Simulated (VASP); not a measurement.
Set up this calculation in VASP 6.6.1, as the native input.

- Task: single point
- Functional: PBE
- Potentials or basis: VASP PAW PBE potentials, release 64 (Nb_sv, P)
- Cutoff: 520 eV
- k mesh: 8 × 8 × 8
- Occupations: fermi-dirac, width 0.05 eV
- Spin: non-collinear spin, zero start, spin-orbit coupling
- Starting moments: [[0.0, 0.0, 0.0], [0.0, 0.0, 0.0], [0.0, 0.0, 0.0], [0.0, 0.0, 0.0]] μB
- Dipole correction: no
- Further INCAR settings: ALGO = Normal; EDIFF = 1e-06; NBANDS = 50

The structure of NbP lies in POSCAR:

```
NbP
1.0
   -1.6749232544      1.6749232544      5.7401081759
    1.6749232544     -1.6749232544      5.7401081759
    1.6749232544      1.6749232544     -5.7401081759
Nb P
2 2
Direct
    0.2498808000      0.7498808000      0.5000000000
    0.4998808000      0.4998808000      0.0000000000
    0.8327477700      0.3327477700      0.5000000000
    0.0827477700      0.0827477700      0.0000000000
```

These files were run (other wordings do the same):

INCAR

```
SYSTEM = NbP
  PREC = Accurate
  ENCUT = 520
  EDIFF = 1E-6
  ISMEAR = -1
  SIGMA = 0.05
  LREAL = .False.
  LASPH = .True.
  NELM = 150
  ALGO = Normal
  ISIF = 2
  LWAVE = .False.
  LCHARG = .False.
  MAGMOM = 0 0 0 0 0 0 0 0 0 0 0 0
  LORBIT = 11
  LSORBIT = .True.
  GGA_COMPAT = .False.
  LORBMOM = .True.
  LMAXMIX = 4
  GGA = PE
  NBANDS = 50
```

KPOINTS

```
Automatic mesh
0
Gamma
  8 8 8
  0 0 0
```

Potentials or basis: VASP PAW PBE potentials, release 64 (Nb_sv, P).

Command:

```sh
$ cat potpaw_PBE.64/Nb_sv/POTCAR potpaw_PBE.64/P/POTCAR > POTCAR
$ mpirun -np 1 vasp_ncl > vasp.out
```

It gave:

```yaml
Pressure: -1.4 GPa
Largest_force: 0.017 eV/Å
Net_moment: 0.00 μB per cell
Valence_electrons_inside_the_program's_atomic_spheres: Nb 10.64; P 2.55
```

Run time: 72 min on 1 thread of Intel Xeon 8259CL, with other jobs on the host, peak memory 1 GiB.
